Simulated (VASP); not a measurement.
**Ru: single point with r2SCAN**

Ru:

```
Ru
1.0
     2.70362    0.00000    0.00000
    -1.35181    2.34141    0.00000
     0.00000    0.00000    4.26797
Ru
2
Direct
  0.33333 0.66667 0.25000
  0.66667 0.33333 0.75000
```

```yaml
Program: VASP 6.6.1
Task: single point
Functional: r2SCAN
Potentials_or_basis: VASP PAW PBE potentials, release 64 (Ru_pv)
Cutoff: 550 eV
k_mesh: 18 × 18 × 10
Occupations: gaussian, width 0.1 eV
Spin: no spin polarisation
```

| Item | Value |
| --- | --- |
| Pressure | 1.0 GPa |
| Band gap on the k mesh | zero (bands 14 and 15 overlap by 3.28 eV) |

Stress tensor (GPa, compression positive):
```
1.00 0.00 0.00
0.00 1.00 0.00
0.00 0.00 1.14
```

Levels at points of the mesh, in eV from the Fermi level:
```csv
k point,band 11,band 12,band 13,band 14,band 15,band 16,band 17,band 18
"(0.00, 0.00, 0.00)",-2.51,-2.00,-2.00,-1.48,-1.48,1.25,1.25,1.39
"(0.50, 0.00, 0.00)",-2.17,-1.88,-1.57,1.49,1.93,2.02,4.27,6.45
"(0.00, 0.00, 0.50)",-2.90,-2.90,-2.82,-2.82,0.58,0.58,0.58,0.58
"(0.50, 0.00, 0.50)",-1.12,-1.12,0.47,0.47,1.76,1.76,3.57,3.57
```

Run time: 7.7 min on 1 thread of Intel(R) Xeon(R) Processor (Emerald Rapids), with other jobs on the host, peak memory 0.24 GiB.

Caveat: the PAW data sets were made with another functional, which shifts forces and pressure a little.
